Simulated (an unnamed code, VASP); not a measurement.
## Two plane-wave programs on Li2S

```
Li S
1.0
     2.84450    2.84450    0.00000
    -2.84450    2.84450    0.00000
     0.00000    2.84450    2.84450
Li S
2 1
Direct
  0.25000 0.75000 0.50000
  0.75000 0.25000 0.50000
  0.00000 0.00000 0.00000
```

Alike in both runs: functional r2SCAN; k mesh 12 × 12 × 12; occupations fermi-dirac, width 0.1 eV; no spin polarisation.

The unnamed code relaxed the structure, and its values are those at the end. VASP's run is a single point on that final structure, the one shown.

```csv
,VASP,unnamed code
version,VASP 6.6.1,unnamed code
potentials or method,"VASP PAW PBE potentials, release 64 (Li_sv, S)","PAW with the unnamed code's default frozen-core files, scalar-relativistic"
plane-wave cutoff (eV),830,500
valence electrons in the cell,12,12
```

The unnamed code gave:

- gap on the k mesh at the Fermi level (eV): 3.87
- pressure (GPa): 0.0

Problem. Which values does VASP return?

Solution. gap on the k mesh at the Fermi level (eV): 3.86; pressure (GPa): -0.5.

VASP's potentials were made for PBE, not for r2SCAN. The functional is the same, so the differences come from potentials, cutoffs and numerics.

Run times:

|  | unnamed code | VASP |
| --- | --- | --- |
| wall time | 4.5 s | not given |
| run on | 1 thread | 1 core |
| processor | Intel Xeon 6975P-C (Granite Rapids) | virtual AMD Turin |
| launch command | `dft run input.yaml --threads 1 --pin off --max-ram 3072MiB --backend cpu --events-out ev --progress --plain --runs-dir out` | `mpirun -np 1 vasp_std > vasp.out` |

Each time is that of a single run on a shared host, so it is rough. The unnamed code's time covers its whole relaxation, of 2 steps. The unnamed code was a development build. These times show the scale of the cost.
